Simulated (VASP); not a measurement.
A run of VASP 6.6.1 is set up as follows.

File INCAR:

```
PREC     = Accurate       # precision mode
ENCUT    = 520            # plane-wave cutoff, eV
EDIFF    = 1E-6           # SCF threshold, eV
ISMEAR   = -1             # smearing method
SIGMA    = 0.05           # smearing width, eV
LREAL    = False          # projectors in reciprocal space
LASPH    = True           # aspherical terms in the spheres
NELM     = 120            # most SCF steps
ALGO     = Normal         # electronic algorithm
ISIF     = 2              # what is computed and relaxed
LWAVE    = False          # write WAVECAR
LCHARG   = False          # write CHGCAR
GGA      = PS             # functional
NELECT   = 65.0         
NBANDS   = 46             # bands
GGA_COMPAT= False
```

Contents of KPOINTS:

```
Automatic mesh
0
Gamma
  2 2 1
```

POSCAR

```
YMg4Si3P7
1.0
    5.7329520000     -0.0000350000     -0.0000070000
   -0.0000350000      5.7329520000     -0.0000070000
   -0.0000120000     -0.0000120000     10.0822180000
Mg Si Y P
4 3 1 7
Direct
    0.9991180000      0.0014450000      0.9972550000
    0.9980100000      0.4952550000      0.2485820000
    0.4946240000      0.0011760000      0.7514610000
    0.4985760000      0.5056660000      0.5025380000
    0.9978240000      0.9990440000      0.4963170000
    0.5018480000      0.5051840000      0.9999540000
    0.0080740000      0.5033430000      0.7490020000
    0.4962800000      0.0009600000      0.2493450000
    0.2098710000      0.2540550000      0.6257450000
    0.7047060000      0.7472850000      0.1250980000
    0.7555970000      0.2117760000      0.3731090000
    0.2444240000      0.7901060000      0.3764380000
    0.2480830000      0.7086560000      0.8745280000
    0.7918000000      0.7503270000      0.6256630000
    0.7512980000      0.2946050000      0.8732920000
```

Potentials or basis: VASP PAW PBE potentials, release 64 (Mg, Si, Y_sv, P).

Launch:

```console
$ cat potpaw_PBE.64/Mg/POTCAR potpaw_PBE.64/Si/POTCAR potpaw_PBE.64/Y_sv/POTCAR potpaw_PBE.64/P/POTCAR > POTCAR
$ mpirun -np 1 vasp_std > vasp.out
```

(1) What does it give for the largest force?

## Answers

(1) 5.972 eV/Å.

Caveat: the k points lie up to 0.62 Å⁻¹ apart, too coarse for converged energies and pressures of a metal; the cell carries a net charge on a neutralising background, which shifts energy and pressure; the PAW data sets were made with another functional, which shifts forces and pressure a little; an odd number of electrons without spin polarisation forces a metal; a magnetic or distorted state may lie lower.

The PBEsol single point behind this (15 atoms in its input) took 3.3 min on one MPI rank of Intel Xeon 8481C. The host was shared with other jobs.
